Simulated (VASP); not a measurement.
# ZnCd2Te2 in VASP: notebook

Runs on ZnCd2Te2. Level: LDA. Tasks: relaxation of the atoms.

Everything below comes from runs of VASP 6.6.1. Logs are shortened: lines on timing, memory, paths and dates and some standing lists are left out, and cuts for length are marked.

### 1 The cell of the first run

The cell holds a slab with vacuum, 5 atoms: a = 4.533 Å, b = 4.533 Å, c = 19.867 Å, α = 90.00°, β = 90.00°, γ = 120.00°.

### 2 Relaxation of the atoms, LDA

INCAR reads:

```
ALGO     = Normal         # electronic algorithm
DIPOL    = 0.5 0.5 0.361
EDIFF    = 1E-6           # SCF threshold, eV
EDIFFG   = -0.025         # ionic threshold
ENCUT    = 520            # plane-wave cutoff, eV
IBRION   = 2              # ionic algorithm
IDIPOL   = 3            
ISIF     = 2              # what is computed and relaxed
ISMEAR   = 0              # smearing method
LASPH    = T              # aspherical terms in the spheres
LCHARG   = F              # write CHGCAR
LDIPOL   = T            
LREAL    = F              # projectors in reciprocal space
LWAVE    = F              # write WAVECAR
NELM     = 60             # most SCF steps
NSW      = 36             # ionic steps
PREC     = Accurate       # precision mode
SIGMA    = 0.05           # smearing width, eV
```

KPOINTS reads:

```
k-points
0
Gamma
  6 6 1
```

POSCAR reads:

```
ZnCd2Te2
1.0
    4.5325544674      0.0000000000      0.0000000000
   -2.2662772337      3.9253073128      0.0000000000
    0.0000000000      0.0000000000     19.8672286441
Te Cd Zn
2 2 1
Selective dynamics
Direct
    0.0000000000      0.0000000000      0.2013365866  F F F
    0.3333333333      0.6666666667      0.3964595968  F F F
    0.3333333333      0.6666666667      0.2479059306  F F F
    0.6666666667      0.3333333333      0.4211573136  F F F
    0.8888888889      0.7777777778      0.5367561571  F F T
```

Potentials or basis: VASP PAW LDA potentials, release 64 (Te, Cd, Zn).

On the command line:

```console
$ cat potpaw_LDA.64/Te/POTCAR potpaw_LDA.64/Cd/POTCAR potpaw_LDA.64/Zn/POTCAR > POTCAR
$ mpirun -np 1 vasp_std > vasp.out
```

OUTCAR:

```text
EDIFF = 1E-6
   EDIFFG = -0.025
   ENCUT = 520
   IBRION = 2
   ISIF = 2
   ISMEAR = 0
   LASPH = T
   LREAL = F
   NELM = 60
   NSW = 36
   PREC = Accurate

 ion  position               nearest neighbor table
   1  0.000  0.000  0.201-   3 2.78   3 2.78   3 2.78
   2  0.333  0.667  0.396-   4 2.66   4 2.66   4 2.66   3 2.95
   3  0.333  0.667  0.248-   1 2.78   1 2.78   1 2.78   2 2.95
   4  0.667  0.333  0.421-   2 2.66   2 2.66   2 2.66   5 2.88
   5  0.889  0.778  0.537-   4 2.88

  LATTYP: Found a hexagonal cell.
 ALAT       =     4.5325544674
 C/A-ratio  =     4.3832299837

  Lattice vectors:

 A1 = (   4.5325544674,   0.0000000000,   0.0000000000)
 A2 = (  -2.2662772337,   3.9253073128,   0.0000000000)
 A3 = (   0.0000000000,   0.0000000000,  19.8672286441)

Analysis of symmetry for initial positions (statically):
=====================================================================
 Subroutine PRICEL returns:
 Original cell was already a primitive cell.

 Routine SETGRP: Setting up the symmetry group for a
 hexagonal supercell.

 Subroutine GETGRP returns: Found  2 space group operations
 (whereof  2 operations were pure point group operations)
 out of a pool of 24 trial point group operations.

The static configuration has the point symmetry C_1h.

Analysis of symmetry for dynamics (positions and initial velocities):
=====================================================================
 Subroutine PRICEL returns:
 Original cell was already a primitive cell.

 Routine SETGRP: Setting up the symmetry group for a
 hexagonal supercell.

 Subroutine GETGRP returns: Found  2 space group operations
 (whereof  2 operations were pure point group operations)
 out of a pool of 24 trial point group operations.

The dynamic configuration has the point symmetry C_1h.

Analysis of constrained symmetry for selective dynamics:
=====================================================================
 Subroutine PRICEL returns:
 Original cell was already a primitive cell.

 Routine SETGRP: Setting up the symmetry group for a
 hexagonal supercell.

 Subroutine GETGRP returns: Found  2 space group operations
 (whereof  2 operations were pure point group operations)
 out of a pool of 24 trial point group operations.

The constrained configuration has the point symmetry C_1h.

 Subroutine INISYM returns: Found  2 space group operations
 (whereof  2 operations are pure point group operations),
[... 99 lines left out ...]
   TEBEG  =    0.0;   TEEND  =   0.0 temperature during run
   PSTRESS=    0.0 pullay stress
   NELECT =      48.0000    total number of electrons
   NUPDOWN=      -1.0000    fix difference up-down
   EMIN   =  10.00;   EMAX   =-10.00  energy-range for DOS
   EFERMI =   0.00;   METHOD = LEGACY
   ISMEAR =     0;   SIGMA  =   0.05  broadening in eV -4-tet -1-fermi 0-gaus
   EFERMI_NEDOS =   21; number of points for ismear=-14 and -15
   IALGO  =     38    algorithm
   IMIX   =      4    mixing-type and parameters
     AMIX     =   0.40;   BMIX     =  1.00
     AMIX_MAG =   1.60;   BMIX_MAG =  1.00
  volume/ion in A,a.u.               =      70.69       477.07
  Fermi-wavevector in a.u.,A,eV,Ry     =   0.841467  1.590143  9.633840  0.708067
  Thomas-Fermi vector in A             =   1.956017
   LORBIT       =      0    0 simple, 1 ext, 2 COOP (PROOUT), +10 PAW based schemes
   GGA     = CA    functional components
   LHFCALC =     F    Hartree Fock is set to
   AEXX    =    0.0000 exact exchange contribution
   IVDW    =     0    specifies the selected vdW correction
   LEPSILON=     F    determine dielectric tensor
   LRPA    =     F    only Hartree local field effects (RPA)
 conjugate gradient relaxation of ions
 non-spin polarized calculation
 Gauss-broadening in eV      SIGMA  =   0.05
  energy-cutoff  :      520.00
  volume of cell :      353.47
 maximum number of plane-waves:      9583
 NGX is ok and might be reduce to    36

 dipolmoment           0.000000      0.000000      0.000002 electrons x Angstroem

 number of electron      47.9999996 magnetization

 dipolmoment           0.000000      0.000000     -0.183426 electrons x Angstroem

 Free energy of the ion-electron system (eV)
  ---------------------------------------------------
  ext. energy  EPLUGINS =         0.00000000
  ---------------------------------------------------
  free energy    TOTEN  =       -11.38460780 eV

  energy without entropy =      -11.38245503  energy(sigma->0) =      -11.38353141

 E-fermi :  -1.5728     XC(G=0):  -4.7369

 val. band max:       -1.6713821228   @ k =   0.0000   0.0000   0.0000
 cond. band min:      -1.5618827662   @ k =   0.0000   0.5000   0.0000
 fundamental gap:      0.1094993566
 Fermi energy:        -1.5727912320

 k-point     1 :       0.0000    0.0000    0.0000
  band No.  band energies     occupation
      1     -14.3338      2.00000
      2     -12.1891      2.00000
      3     -11.5817      2.00000
      4     -11.5671      2.00000
      5     -11.1780      2.00000
      6     -11.1434      2.00000
[... 392 lines left out ...]
     27       1.1622      0.00000
     28       2.0821      0.00000

------------------------ aborting loop because EDIFF is reached ----------------------------------------

 vacuum level on the upper side and lower side of the slab       (xc-potential included)        -0.915         0.901

  FORCE on cell =-STRESS in cart. coord.  units (eV):
  Direction    XX          YY          ZZ          XY          YZ          ZX
  --------------------------------------------------------------------------------------
  -------------------------------------------------------------------------------------
  Total        1.1987894      0.1803183     -0.1525538      0.0000000     -0.1298995      0.0000000
  in kB        5.4337478      0.8173280     -0.6914799      0.0000000     -0.5887950      0.0000000
  external PRESSURE =       1.8531986 kB  Pullay stress =       0.0000000 kB

 VOLUME and BASIS-vectors are now :
 -----------------------------------------------------------------------------
  energy-cutoff  :      520.00
  volume of cell :      353.47
      direct lattice vectors                 reciprocal lattice vectors
     4.532554467  0.000000000  0.000000000     0.220626141  0.127378562  0.000000000
    -2.266277234  3.925307313  0.000000000     0.000000000  0.254757124  0.000000000
     0.000000000  0.000000000 19.867228644     0.000000000  0.000000000  0.050334147

 POSITION                                       TOTAL-FORCE (eV/Angst)
 -----------------------------------------------------------------------------------
      0.00000      0.00000      4.00000         0.000000      0.018578      0.335604
     -0.00000      2.61687      7.87655         0.000000      0.011660     -0.464873
     -0.00000      2.61687      4.92520         0.000000     -0.003027     -0.303860
      2.26628      1.30844      8.36723         0.000000     -0.004106      0.417469
      2.26628      3.05302     10.66386        -0.000000     -0.023103      0.015660
 -----------------------------------------------------------------------------------
    total drift:                                0.000000     -0.000069     -0.001847

  FREE ENERGIE OF THE ION-ELECTRON SYSTEM (eV)
  ---------------------------------------------------
  free  energy   TOTEN  =       -11.3846077951 eV

  energy  without entropy=      -11.3824550278  energy(sigma->0) =      -11.38353141

 reached required accuracy - stopping structural energy minimisation

 vacuum level on the upper side and lower side of the slab         2.417         4.281
```

OSZICAR:

```text
N       E                     dE             d eps       ncg     rms          rms(c)
DAV:   1     0.326032788555E+03    0.32603E+03   -0.19139E+04   728   0.139E+03
DAV:   2     0.141798257577E+02   -0.31185E+03   -0.30297E+03   856   0.325E+02
DAV:   3    -0.115793333414E+02   -0.25759E+02   -0.25448E+02   840   0.996E+01
[... 15 lines left out ...]
DAV:  19    -0.113845767543E+02   -0.21923E-04   -0.12903E-05   800   0.124E-02    0.170E-02
DAV:  20    -0.113845938592E+02   -0.17105E-04   -0.47735E-06   556   0.828E-03    0.327E-03
DAV:  21    -0.113846054060E+02   -0.11547E-04   -0.32148E-06   568   0.591E-03    0.590E-03
DAV:  22    -0.113846073990E+02   -0.19930E-05   -0.47851E-07   504   0.309E-03    0.614E-03
DAV:  23    -0.113846077951E+02   -0.39608E-06   -0.75639E-08   464   0.145E-03
   1 F= -.11384608E+02 E0= -.11383531E+02  d E =-.113846E+02
```

It took 3.5 min on 1 thread of Intel Xeon Platinum 8559C (Emerald Rapids), shared host; peak memory 0.43 GiB.

Results:

| Property | Result |
| --- | --- |
| Free energy | -11.3846 eV |
| Band gap on the k mesh | zero (bands 24 and 25 overlap by 0.01 eV) |

Final structure:
```xyz
5
Lattice="4.5326 0.0000 0.0000 -2.2663 3.9253 0.0000 0.0000 0.0000 19.8672" Properties=species:S:1:pos:R:3 pbc="T T T"
Te    0.0000    0.0000    4.0000
Te    0.0000    2.6169    7.8766
Cd    0.0000    2.6169    4.9252
Cd    2.2663    1.3084    8.3672
Zn    2.2663    3.0530   10.6639
```

Caveat: the relaxation stopped at its first step, so nothing moved; spin-orbit coupling is left out, which moves the levels of the heavy elements.

### 3 Relaxation of the atoms, LDA

INCAR reads:

```
ALGO = Normal
DIPOL = 0.5 0.5 0.364
EDIFF = 1E-7
EDIFFG = -0.025
ENCUT = 520
IBRION = 2
IDIPOL = 3
ISIF = 2
ISMEAR = 0
LASPH = T
LCHARG = F
LDIPOL = T
LREAL = F
LWAVE = F
NELM = 80
NSW = 36
PREC = Accurate
SIGMA = 0.05
```

KPOINTS is that of step 2.

Changes to POSCAR since step 2:

```diff
@@ -13,2 +13,2 @@
     0.6666666667      0.3333333333      0.4211573136  F F F
-    0.8888888889      0.7777777778      0.5367561571  F F T
+    0.8888888889      0.4444444444      0.5516490173  F F T
```

Potentials or basis: VASP PAW LDA potentials, release 64 (Te, Cd, Zn).

On the command line:

```console
$ cat potpaw_LDA.64/Te/POTCAR potpaw_LDA.64/Cd/POTCAR potpaw_LDA.64/Zn/POTCAR > POTCAR
$ mpirun -np 1 vasp_std > vasp.out
```

OUTCAR:

```text
EDIFF = 1E-7
   EDIFFG = -0.025
   ENCUT = 520
   IBRION = 2
   ISIF = 2
   ISMEAR = 0
   LASPH = T
   LREAL = F
   NELM = 80
   NSW = 36
   PREC = Accurate

 ion  position               nearest neighbor table
   1  0.000  0.000  0.201-   3 2.78   3 2.78   3 2.78
   2  0.333  0.667  0.396-   4 2.66   4 2.66   4 2.66   3 2.95
   3  0.333  0.667  0.248-   1 2.78   1 2.78   1 2.78   2 2.95
   4  0.667  0.333  0.421-   2 2.66   2 2.66   2 2.66   5 2.74
   5  0.889  0.444  0.552-   4 2.74

  LATTYP: Found a hexagonal cell.
 ALAT       =     4.5325544674
 C/A-ratio  =     4.3832299837

[... 610 lines left out ...]
  Total        0.9252741      0.6847953     -0.1479639      0.2082608     -0.2288818     -0.3964350
  in kB        4.1939863      3.1039688     -0.6706755      0.9439829     -1.0374518     -1.7969192
  external PRESSURE =       2.2090932 kB  Pullay stress =       0.0000000 kB

 VOLUME and BASIS-vectors are now :
 -----------------------------------------------------------------------------
  energy-cutoff  :      520.00
  volume of cell :      353.47
      direct lattice vectors                 reciprocal lattice vectors
     4.532554467  0.000000000  0.000000000     0.220626141  0.127378562  0.000000000
    -2.266277234  3.925307313  0.000000000     0.000000000  0.254757124  0.000000000
     0.000000000  0.000000000 19.867228644     0.000000000  0.000000000  0.050334147

 POSITION                                       TOTAL-FORCE (eV/Angst)
 -----------------------------------------------------------------------------------
      0.00000      0.00000      4.00000         0.023740      0.013706      0.383594
     -0.00000      2.61687      7.87655         0.151428      0.087427     -0.375134
     -0.00000      2.61687      4.92520        -0.001603     -0.000925     -0.376082
      2.26628      1.30844      8.36723        -0.087480     -0.050506      0.351377
      3.02170      1.74458     10.95974        -0.086085     -0.049701      0.016246
 -----------------------------------------------------------------------------------
    total drift:                               -0.000290     -0.000167     -0.001980

  FREE ENERGIE OF THE ION-ELECTRON SYSTEM (eV)
  ---------------------------------------------------
  free  energy   TOTEN  =       -11.4159951999 eV

  energy  without entropy=      -11.4144280211  energy(sigma->0) =      -11.41521161

 reached required accuracy - stopping structural energy minimisation

 vacuum level on the upper side and lower side of the slab         1.974         4.403
```

CONTCAR:

```text
ZnCd2Te2
   1.00000000000000
     4.5325544673999998    0.0000000000000000    0.0000000000000000
    -2.2662772336999999    3.9253073127999998    0.0000000000000000
     0.0000000000000000    0.0000000000000000   19.8672286440999990
  Te              Cd              Zn
     2     2     1
Selective dynamics
Direct
     0.0000000000000000    0.0000000000000000    0.2013365866000001   F   F   F
     0.3333333332999970    0.6666666667000030    0.3964595967999998   F   F   F
     0.3333333332999970    0.6666666667000030    0.2479059305999982   F   F   F
     0.6666666667000030    0.3333333332999970    0.4211573135999984   F   F   F
     0.8888888888999986    0.4444444443999984    0.5516490173000008   F   F   T

  0.00000000E+00  0.00000000E+00  0.00000000E+00
  0.00000000E+00  0.00000000E+00  0.00000000E+00
  0.00000000E+00  0.00000000E+00  0.00000000E+00
  0.00000000E+00  0.00000000E+00  0.00000000E+00
  0.00000000E+00  0.00000000E+00  0.00000000E+00
```

Run time: 7.8 min. Hardware: 1 thread of AMD EPYC (Zen 3), shared host; peak memory 0.41 GiB.

What came out:

- Free energy: -11.4160 eV
- Band gap on the k mesh: zero (filled and empty bands touch)

Final structure:
```
Te Cd Zn
1.0
     4.53255    0.00000    0.00000
    -2.26628    3.92531    0.00000
     0.00000    0.00000   19.86723
Te Cd Zn
2 2 1
Direct
  0.00000 0.00000 0.20134
  0.33333 0.66667 0.39646
  0.33333 0.66667 0.24791
  0.66667 0.33333 0.42116
  0.88889 0.44444 0.55165
```

Caveat: the relaxation stopped at its first step, so nothing moved; spin-orbit coupling is left out, which moves the levels of the heavy elements.

The gap in the log of VASP goes by the Fermi energy; the results here count the filled bands.